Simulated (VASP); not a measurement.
**SrSc3Zn: single point with PBE**

The system is SrSc3Zn.

```
Sr Sc Zn
1.0
     5.19385    0.00000    0.00000
     0.00000    5.19385    0.00000
     0.00000    0.00000    5.19385
Sr Sc Zn
1 3 1
Cartesian
  0.0000 0.0000 0.0000
  2.5969 0.0000 0.0000
  0.0000 2.5969 0.0000
  0.0000 0.0000 2.5969
  2.5969 2.5969 2.5969
```

The cell was generated, and may not be a known phase.

```yaml
Program: VASP 6.6.1
Task: single point
Functional: PBE
Potentials_or_basis: VASP PAW PBE potentials, release 64 (Sr_sv, Sc_sv, Zn)
Cutoff: 500 eV
k_mesh: 4 × 4 × 4
Occupations: gaussian, width 0.1 eV
Spin: collinear spin
Starting_moments: "[0.0, 1.0, 1.0, 1.0, 0.0] μB"
```

| Item | Value |
| --- | --- |
| Pressure | 0.5 GPa |
| Net moment | 0.00 μB per cell |
| Valence electrons inside the program's atomic spheres | Sr 8.75; Sc 9.43; Zn 10.52 |

Levels at points of the mesh, in eV from the Fermi level:
Spin up:
```tsv
k point	band 25	band 26	band 27	band 28	band 29	band 30	band 31	band 32
(0.00, 0.00, 0.00)	-1.56	-0.82	-0.82	-0.42	0.14	0.14	0.97	0.97
(0.50, 0.00, 0.00)	-1.18	-1.18	-0.47	0.13	0.55	0.76	0.80	0.80
(0.50, 0.50, 0.00)	-1.07	-0.73	-0.73	0.01	0.50	0.54	0.62	0.62
(0.50, 0.50, 0.50)	-1.02	-0.54	-0.54	-0.54	0.80	0.80	0.80	1.34
```
Spin down:
```csv
k point,band 24,band 25,band 26,band 27,band 28,band 29,band 30,band 31,band 32,band 33
"(0.00, 0.00, 0.00)",-1.56,-1.56,-0.82,-0.82,-0.42,0.14,0.14,0.97,0.97,0.97
"(0.50, 0.00, 0.00)",-1.45,-1.18,-1.18,-0.47,0.13,0.55,0.76,0.80,0.80,1.31
"(0.50, 0.50, 0.00)",-1.66,-1.07,-0.73,-0.73,0.02,0.50,0.54,0.62,0.62,1.42
"(0.50, 0.50, 0.50)",-1.02,-1.02,-0.54,-0.54,-0.54,0.80,0.80,0.80,1.35,2.02
```

Run time: 2.8 min on 1 thread of Intel Xeon 8481C, with other jobs on the host, peak memory 0.33 GiB.
